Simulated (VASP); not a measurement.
# SiC2 in VASP: notebook

SiC2 is run at these levels: PBE; tasks: single point.

Program: VASP 6.6.1. These are calculated values, not measurements. Logs are shortened: lines on timing, memory, paths and dates and some standing lists are left out, and cuts for length are marked.

## (1) The cell of the first run

It takes space group P6_3/mmc (No. 194, hexagonal). The conventional cell has a = 2.546 Å, b = 2.546 Å, c = 9.000 Å, α = 90.00°, β = 90.00°, γ = 120.00°. Within 2.7 Å of Si (site symmetry -6m2) lie 2 C at 2.04 Å and 6 Si at 2.55 Å. C (site symmetry 3m) has 3 C at 1.53 Å and 1 Si at 2.04 Å within 2.1 Å.

## (2) Single point, PBE

Contents of INCAR:

```
SYSTEM = SiC2
ALGO = Normal
EDIFF = 1E-6
ENCUT = 520
GGA = PE
ISIF = 2
ISMEAR = 0
LASPH = .TRUE.
LCHARG = .TRUE.
LELF = .TRUE.
LREAL = .FALSE.
LVHAR = .TRUE.
LWAVE = .FALSE.
NBANDS = 36
NELM = 80
PREC = Accurate
SIGMA = 0.2
```

Contents of KPOINTS:

```
k-points
0
G
  8 6 4
  0 0 0
```

Contents of POSCAR:

```
SiC2
1.0
    2.5455234191      0.0000000000      0.0000000000
    0.0000000000      4.4089758937      0.0000000000
    0.0000000000      0.0000000000      8.9997299872
Si C
4 8
Direct
    1.0000000000      0.3333333333      0.7500000000
    0.5000000000      0.8333333333      0.7500000000
    0.5000000000      0.1666666667      0.2500000000
    0.0000000000      0.6666666667      0.2500000000
    1.0000000000      0.3333333333      0.9764983148
    0.5000000000      0.8333333333      0.9764983148
    1.0000000000      0.3333333333      0.5235016852
    0.5000000000      0.8333333333      0.5235016852
    0.5000000000      0.1666666667      0.4764983148
    0.0000000000      0.6666666667      0.4764983148
    0.5000000000      0.1666666667      0.0235016852
    0.0000000000      0.6666666667      0.0235016852
```

Potentials or basis: VASP PAW PBE potentials, release 64 (Si, C).

The run is started by

```
$ cat potpaw_PBE.64/Si/POTCAR potpaw_PBE.64/C/POTCAR > POTCAR
$ mpirun -np 1 vasp_std > vasp.out
```

OUTCAR:

```text
SYSTEM = SiC2
   EDIFF = 1E-6
   ENCUT = 520
   GGA = PE
   ISIF = 2
   ISMEAR = 0
   LASPH = .TRUE.
   LREAL = .FALSE.
   NELM = 80
   PREC = Accurate

 ion  position               nearest neighbor table
   1  0.000  0.333  0.750-   5 2.04   7 2.04   2 2.55   2 2.55   2 2.55   2 2.55
   2  0.500  0.833  0.750-   6 2.04   8 2.04   1 2.55   1 2.55   1 2.55   1 2.55
   3  0.500  0.167  0.250-   9 2.04  11 2.04   4 2.55   4 2.55   4 2.55   4 2.55
   4  0.000  0.667  0.250-  10 2.04  12 2.04   3 2.55   3 2.55   3 2.55   3 2.55
   5  0.000  0.333  0.976-  11 1.53  11 1.53  12 1.53   1 2.04
   6  0.500  0.833  0.976-  12 1.53  12 1.53  11 1.53   2 2.04
   7  0.000  0.333  0.524-   9 1.53   9 1.53  10 1.53   1 2.04
   8  0.500  0.833  0.524-  10 1.53  10 1.53   9 1.53   2 2.04
   9  0.500  0.167  0.476-   7 1.53   7 1.53   8 1.53   3 2.04
  10  0.000  0.667  0.476-   8 1.53   8 1.53   7 1.53   4 2.04
  11  0.500  0.167  0.024-   5 1.53   5 1.53   6 1.53   3 2.04
  12  0.000  0.667  0.024-   6 1.53   6 1.53   5 1.53   4 2.04

  LATTYP: Found a simple orthorhombic cell.
 ALAT       =     2.5455234191
 B/A-ratio  =     1.7320508076
 C/A-ratio  =     3.5355125471

  Lattice vectors:

 A1 = (   2.5455234191,   0.0000000000,   0.0000000000)
 A2 = (   0.0000000000,   4.4089758937,   0.0000000000)
 A3 = (   0.0000000000,   0.0000000000,   8.9997299872)

Analysis of symmetry for initial positions (statically):
=====================================================================
 Subroutine PRICEL returns following result:

  LATTYP: Found a hexagonal cell.
 ALAT       =     2.5455234191
 C/A-ratio  =     3.5355125471

  Lattice vectors:

 A1 = (  -2.5455234191,   0.0000000000,   0.0000000000)
 A2 = (   1.2727617095,  -2.2044879469,   0.0000000000)
 A3 = (   0.0000000000,   0.0000000000,   8.9997299872)

   2 primitive cells build up your supercell.

 Routine SETGRP: Setting up the symmetry group for a
 simple orthorhombic supercell.

 Subroutine GETGRP returns: Found  8 space group operations
 (whereof  4 operations were pure point group operations)
 out of a pool of  8 trial point group operations.

The static configuration has the point symmetry C_2h.
 The point group associated with its full space group is D_2h.

Analysis of symmetry for dynamics (positions and initial velocities):
=====================================================================
 Subroutine PRICEL returns following result:

  LATTYP: Found a hexagonal cell.
 ALAT       =     2.5455234191
 C/A-ratio  =     3.5355125471

  Lattice vectors:

 A1 = (  -2.5455234191,   0.0000000000,   0.0000000000)
 A2 = (   1.2727617095,  -2.2044879469,   0.0000000000)
 A3 = (   0.0000000000,   0.0000000000,   8.9997299872)

   2 primitive cells build up your supercell.

 Routine SETGRP: Setting up the symmetry group for a
 simple orthorhombic supercell.

 Subroutine GETGRP returns: Found  8 space group operations
 (whereof  4 operations were pure point group operations)
 out of a pool of  8 trial point group operations.

The dynamic configuration has the point symmetry C_2h.
 The point group associated with its full space group is D_2h.

 Subroutine INISYM returns: Found  8 space group operations
 (whereof  4 operations are pure point group operations),
 and found     2 'primitive' translations

----------------------------------------------------------------------------------------

                                     Primitive cell

  volume of cell :      50.5027

  direct lattice vectors                    reciprocal lattice vectors
    -2.545523419  0.000000000  0.000000000    -0.392846513 -0.226810040  0.000000000
     1.272761710 -2.204487947  0.000000000     0.000000000 -0.453620081  0.000000000
     0.000000000  0.000000000  8.999729987     0.000000000  0.000000000  0.111114445

  length of vectors
     2.545523419  2.545523419  8.999729987     0.453620081  0.453620081  0.111114445

  position of ions in fractional coordinates (direct lattice)
     0.666666667  0.333333333  0.750000000
     0.333333333  0.666666667  0.250000000
     0.666666667  0.333333333  0.976498315
     0.666666667  0.333333333  0.523501685
     0.333333333  0.666666667  0.476498315
     0.333333333  0.666666667  0.023501685

  ion indices of the primitive-cell ions
   primitive index   ion index
                 1           1
                 2           4
                 3           5
                 4           7
                 5          10
                 6          12

----------------------------------------------------------------------------------------

 KPOINTS: k-points

Automatic generation of k-mesh.
 Grid dimensions read from file:
 generate k-points for:    8    6    4

 Generating k-lattice:

  Cartesian coordinates                     Fractional coordinates (reciprocal lattice)
     0.049105814  0.000000000  0.000000000     0.125000000  0.000000000  0.000000000
     0.000000000  0.037801673  0.000000000     0.000000000  0.166666667  0.000000000
     0.000000000  0.000000000  0.027778611     0.000000000  0.000000000  0.250000000

  Length of vectors
     0.049105814  0.037801673  0.027778611

  Shift w.r.t. Gamma in fractional coordinates (k-lattice)
     0.000000000  0.000000000  0.000000000

 Subroutine IBZKPT returns following result:
 ===========================================

 Found     60 irreducible k-points:

 Following reciprocal coordinates:
            Coordinates               Weight
  0.000000  0.000000  0.000000      1.000000
  0.125000  0.000000  0.000000      2.000000
  0.250000  0.000000  0.000000      2.000000
  0.375000  0.000000  0.000000      2.000000
  0.500000  0.000000  0.000000      1.000000
  0.000000  0.166667  0.000000      2.000000
[... 16 lines left out ...]
  0.250000  0.000000  0.250000      4.000000
  0.375000  0.000000  0.250000      4.000000
 [... further k-points ...]
   k-points           NKPTS =     60   k-points in BZ     NKDIM =     60   number of bands    NBANDS=     36
   number of dos      NEDOS =    301   number of ions     NIONS =     12
   total plane-waves  NPLWV =  50400
   dimension x,y,z NGX =    20 NGY =   36 NGZ =   70
   dimension x,y,z NGXF=    40 NGYF=   72 NGZF=  140
   ions per type =               4   8
   NGX,Y,Z   is equivalent  to a cutoff of  13.06, 13.57, 12.93 a.u.
   NGXF,Y,Z  is equivalent  to a cutoff of  26.12, 27.15, 25.86 a.u.
 SYSTEM =  SiC2
   PREC   = accura    normal or accurate (medium, high low for compatibility)
   ISTART =      0    job   : 0-new  1-cont  2-samecut
   ICHARG =      2    charge: 1-file 2-atom 10-const
   ISPIN  =      1    spin polarized calculation?
   LNONCOLLINEAR =      F non collinear calculations
   LSORBIT =      F    spin-orbit coupling
   LASPH  =      T    aspherical Exc in radial PAW
   ENCUT  =  520.0 eV  38.22 Ry    6.18 a.u.   4.73  8.20 16.73*2*pi/ulx,y,z
   NELM   =     80;   NELMIN=  2; NELMDL= -5     # of ELM steps
   EDIFF  = 0.1E-05   stopping-criterion for ELM
   LREAL  =      F    real-space projection
   EDIFFG = 0.1E-04   stopping-criterion for IOM
   NSW    =      0    number of steps for IOM
   IBRION =     -1    ionic relax: 0-MD 1-quasi-New 2-CG
   NFREE  =      0    steps in history (QN), initial steepest desc. (CG)
   ISIF   =      2    stress and relaxation
   ISYM   =      2    0-nonsym 1-usesym 2-fastsym
   POTIM  = 0.5000    time-step for ionic-motion
   TEBEG  =    0.0;   TEEND  =   0.0 temperature during run
   PSTRESS=    0.0 pullay stress
   NELECT =      48.0000    total number of electrons
   NUPDOWN=      -1.0000    fix difference up-down
   EMIN   =  10.00;   EMAX   =-10.00  energy-range for DOS
   EFERMI =   0.00;   METHOD = LEGACY
   ISMEAR =     0;   SIGMA  =   0.20  broadening in eV -4-tet -1-fermi 0-gaus
   EFERMI_NEDOS =   21; number of points for ismear=-14 and -15
   IALGO  =     38    algorithm
   IMIX   =      4    mixing-type and parameters
     AMIX     =   0.40;   BMIX     =  1.00
     AMIX_MAG =   1.60;   BMIX_MAG =  1.00
  volume/ion in A,a.u.               =       8.42        56.80
  Fermi-wavevector in a.u.,A,eV,Ry     =   1.277538  2.414197 22.206112  1.632103
  Thomas-Fermi vector in A             =   2.410132
   LORBIT       =      0    0 simple, 1 ext, 2 COOP (PROOUT), +10 PAW based schemes
   GGA     = PE    functional components
   LHFCALC =     F    Hartree Fock is set to
   AEXX    =    0.0000 exact exchange contribution
   IVDW    =     0    specifies the selected vdW correction
   LEPSILON=     F    determine dielectric tensor
   LRPA    =     F    only Hartree local field effects (RPA)
 non-spin polarized calculation
 Gauss-broadening in eV      SIGMA  =   0.20
  energy-cutoff  :      520.00
  volume of cell :      101.01
 maximum number of plane-waves:      2746
 NGX is ok and might be reduce to    20

 number of electron      47.9999999 magnetization

 Free energy of the ion-electron system (eV)
  ---------------------------------------------------
  ext. energy  EPLUGINS =         0.00000000
  ---------------------------------------------------
  free energy    TOTEN  =       -91.26458624 eV

  energy without entropy =      -91.23204691  energy(sigma->0) =      -91.24831658

 E-fermi :  10.3882     XC(G=0): -12.1931

 val. band max:       10.3802721283   @ k =   0.3750   0.3333   0.2500
 cond. band min:      10.4100309021   @ k =   0.5000   0.0000   0.0000
 fundamental gap:      0.0297587737
 Fermi energy:        10.3881724747

 k-point     1 :       0.0000    0.0000    0.0000
  band No.  band energies     occupation
      1      -9.3932      2.00000
      2      -9.0863      2.00000
      3      -4.2478      2.00000
      4      -4.0742      2.00000
      5      -4.0102      2.00000
      6      -2.6912      2.00000
[... 28 lines left out ...]
     35      17.0202      0.00000
     36      17.0223      0.00000

 k-point     2 :       0.1250    0.0000    0.0000
  band No.  band energies     occupation
      1      -9.1111      2.00000
      2      -8.8117      2.00000
      3      -3.9921      2.00000
      4      -3.8235      2.00000
      5      -3.6733      2.00000
      6      -2.4870      2.00000
[... 28 lines left out ...]
     35      17.7161      0.00000
     36      17.8197      0.00000

 k-point     3 :       0.2500    0.0000    0.0000
  band No.  band energies     occupation
      1      -8.2712      2.00000
      2      -7.9935      2.00000
      3      -3.2286      2.00000
      4      -3.0740      2.00000
      5      -2.6706      2.00000
      6      -2.0952      2.00000
[... 28 lines left out ...]
     35      17.4941      0.00000
     36      17.5129      0.00000
[... 742 lines left out ...]
 k-point    23 :       0.2500    0.0000    0.2500
  band No.  band energies     occupation
      1      -8.2344      2.00000
      2      -8.0385      2.00000
      3      -3.2072      2.00000
      4      -3.0980      2.00000
      5      -2.4447      2.00000
      6      -2.0733      2.00000
[... 28 lines left out ...]
     35      17.6286      0.00000
     36      18.1853      0.00000

 k-point    24 :       0.3750    0.0000    0.2500
  band No.  band energies     occupation
      1      -6.8643      2.00000
      2      -6.6919      2.00000
      3      -2.9734      2.00000
      4      -2.8652      2.00000
      5      -1.9514      2.00000
      6      -1.8558      2.00000
[... 28 lines left out ...]
     35      17.0958      0.00000
     36      17.3886      0.00000

 [... further k-points ...]

------------------------ aborting loop because EDIFF is reached ----------------------------------------

  FORCE on cell =-STRESS in cart. coord.  units (eV):
  Direction    XX          YY          ZZ          XY          YZ          ZX
  --------------------------------------------------------------------------------------
  -------------------------------------------------------------------------------------
  Total        0.6716042     -0.7030001      0.6699047      0.0000000      0.0000000      0.0000000
  in kB       10.6531895    -11.1512009     10.6262324      0.0000000      0.0000000      0.0000000
  external PRESSURE =       3.3760737 kB  Pullay stress =       0.0000000 kB

 VOLUME and BASIS-vectors are now :
 -----------------------------------------------------------------------------
  energy-cutoff  :      520.00
  volume of cell :      101.01
      direct lattice vectors                 reciprocal lattice vectors
     2.545523419  0.000000000  0.000000000     0.392846513  0.000000000  0.000000000
     0.000000000  4.408975894  0.000000000     0.000000000  0.226810040  0.000000000
     0.000000000  0.000000000  8.999729987     0.000000000  0.000000000  0.111114445

 POSITION                                       TOTAL-FORCE (eV/Angst)
 -----------------------------------------------------------------------------------
      0.00000      1.46966      6.74980        -0.000000     -0.018511      0.000000
      1.27276      3.67415      6.74980         0.000000     -0.018511      0.000000
      1.27276      0.73483      2.24993        -0.000000      0.018511      0.000000
      0.00000      2.93932      2.24993         0.000000      0.018511      0.000000
      0.00000      1.46966      8.78822        -0.000000     -0.059670     -0.022929
      1.27276      3.67415      8.78822        -0.000000     -0.059670     -0.022929
      0.00000      1.46966      4.71137         0.000000     -0.059670      0.022929
      1.27276      3.67415      4.71137        -0.000000     -0.059670      0.022929
      1.27276      0.73483      4.28836         0.000000      0.059670     -0.022929
      0.00000      2.93932      4.28836        -0.000000      0.059670     -0.022929
      1.27276      0.73483      0.21151         0.000000      0.059670      0.022929
      0.00000      2.93932      0.21151        -0.000000      0.059670      0.022929
 -----------------------------------------------------------------------------------
    total drift:                                0.000000      0.000000      0.000000

  FREE ENERGIE OF THE ION-ELECTRON SYSTEM (eV)
  ---------------------------------------------------
  free  energy   TOTEN  =       -91.2645862448 eV

  energy  without entropy=      -91.2320469077  energy(sigma->0) =      -91.24831658
```

It took 3.6 min on 1 thread of Intel Xeon Platinum 8259CL at 2.50GHz (Skylake/Cascade Lake), shared host; peak memory 0.3 GiB.

What came out:

* Free energy: -91.2646 eV
* Pressure: 0.3 GPa
* Largest force: 0.064 eV/Å
* Band gap on the k mesh: zero (bands 24 and 25 overlap by 3.52 eV)

Forces in eV/Å, atoms in the order of the input:
```
Si   0.000 -0.019  0.000
Si   0.000 -0.019  0.000
Si   0.000  0.019  0.000
Si   0.000  0.019  0.000
C    0.000 -0.060 -0.023
C    0.000 -0.060 -0.023
C    0.000 -0.060  0.023
C    0.000 -0.060  0.023
C    0.000  0.060 -0.023
C    0.000  0.060 -0.023
C    0.000  0.060  0.023
C    0.000  0.060  0.023
```

## (3) Single point, PBE

Contents of INCAR:

```
PREC     = Accurate       # precision mode
ENCUT    = 520            # plane-wave cutoff, eV
EDIFF    = 1E-6           # SCF threshold, eV
ISMEAR   = 0              # smearing method
SIGMA    = 0.2            # smearing width, eV
LREAL    = F              # projectors in reciprocal space
LASPH    = T              # aspherical terms in the spheres
NELM     = 100            # most SCF steps
ALGO     = Normal         # electronic algorithm
ISIF     = 2              # what is computed and relaxed
LWAVE    = F              # write WAVECAR
LCHARG   = F              # write CHGCAR
GGA      = PE             # functional
NBANDS   = 36             # bands
```

Contents of KPOINTS:

```
Automatic mesh
0
Gamma
  8 6 4
```

Contents of POSCAR:

```
SiC2
1.0
    2.5491562871      0.0000291884     -0.0001093534
   -0.0000993756      4.3986927850      0.0000297214
   -0.0004179829      0.0001043093      9.0143101022
Si C
4 8
Direct
    1.0000103636      0.3320757717      0.7500098114
    0.4999919286      0.8321114752      0.7499926748
    0.5000834363      0.1678733804      0.2500012197
   -0.0000426261      0.6679023994      0.2499953068
    0.9999807903      0.3330825986      0.9765362462
    0.4999761422      0.8330731306      0.9765447389
    0.9999847946      0.3330763937      0.5234538631
    0.5000048623      0.8330856812      0.5234489679
    0.4999948101      0.1669251468      0.4765471656
   -0.0000005305      0.6669355800      0.4765516907
    0.4999945938      0.1669281115      0.0234603611
    0.0000214349      0.6669303309      0.0234579537
```

Potentials or basis: VASP PAW PBE potentials, release 64 (Si, C).

The run is started by

```
$ cat potpaw_PBE.64/Si/POTCAR potpaw_PBE.64/C/POTCAR > POTCAR
$ mpirun -np 1 vasp_std > vasp.out
```

Wall time 5.8 min (1 thread of Intel Xeon Platinum 8259CL at 2.50GHz (Skylake/Cascade Lake), shared host); peak memory 0.38 GiB.

It converged, with:

```
Free energy            : -91.2669 eV
Pressure               : 0.3 GPa
Largest force          : 0.017 eV/Å
Band gap on the k mesh : zero (bands 24 and 25 overlap by 3.55 eV)
```

Forces on the atoms (eV/Å):
```
Si   0.000  0.002 -0.001
Si   0.000  0.000  0.001
Si  -0.001  0.001 -0.001
Si   0.000 -0.001  0.001
C    0.001 -0.001 -0.013
C    0.002  0.001 -0.015
C    0.002  0.000  0.016
C    0.000 -0.001  0.017
C   -0.001  0.002 -0.016
C   -0.001 -0.001 -0.017
C    0.000  0.000  0.014
C   -0.003 -0.001  0.014
```

Stress tensor (GPa, compression positive):
```
 0.31  0.00  0.02
 0.00  0.28 -0.01
 0.02 -0.01  0.16
```

Levels at points of the mesh, in eV from the Fermi level:
| k point | band 20 | band 21 | band 22 | band 23 | band 24 | band 25 | band 26 | band 27 | band 28 | band 29 |
| --- | --- | --- | --- | --- | --- | --- | --- | --- | --- | --- |
| (0.00, 0.00, 0.00) | -2.48 | -2.47 | -2.41 | -2.40 | 0.77 | 1.72 | 3.88 | 4.50 | 5.21 | 5.28 |
| (0.50, 0.00, 0.00) | -3.07 | -2.64 | -2.64 | -2.31 | -2.31 | -0.44 | -0.44 | 0.01 | 0.01 | 3.01 |
| (0.00, 0.50, 0.00) | -3.51 | -2.02 | -2.02 | 0.49 | 0.49 | 3.96 | 3.96 | 4.77 | 4.77 | 5.49 |
| (0.50, 0.50, 0.00) | -4.96 | -4.88 | -4.88 | -3.23 | -3.23 | 0.74 | 0.74 | 1.71 | 1.71 | 4.50 |
| (0.00, 0.00, 0.50) | -2.48 | -2.41 | -2.41 | 0.59 | 0.59 | 0.61 | 0.61 | 5.42 | 5.42 | 5.77 |
| (0.50, 0.00, 0.50) | -3.98 | -2.67 | -2.67 | -2.66 | -2.66 | -0.40 | -0.40 | -0.40 | -0.39 | 3.98 |
| (0.00, 0.50, 0.50) | -4.38 | 0.00 | 0.00 | 0.00 | 0.00 | 4.19 | 4.19 | 4.19 | 4.19 | 5.58 |
| (0.50, 0.50, 0.50) | -5.59 | -3.21 | -3.21 | -3.21 | -3.21 | 0.59 | 0.59 | 0.59 | 0.59 | 5.54 |

The gap in the log of VASP goes by the Fermi energy; the results here count the filled bands.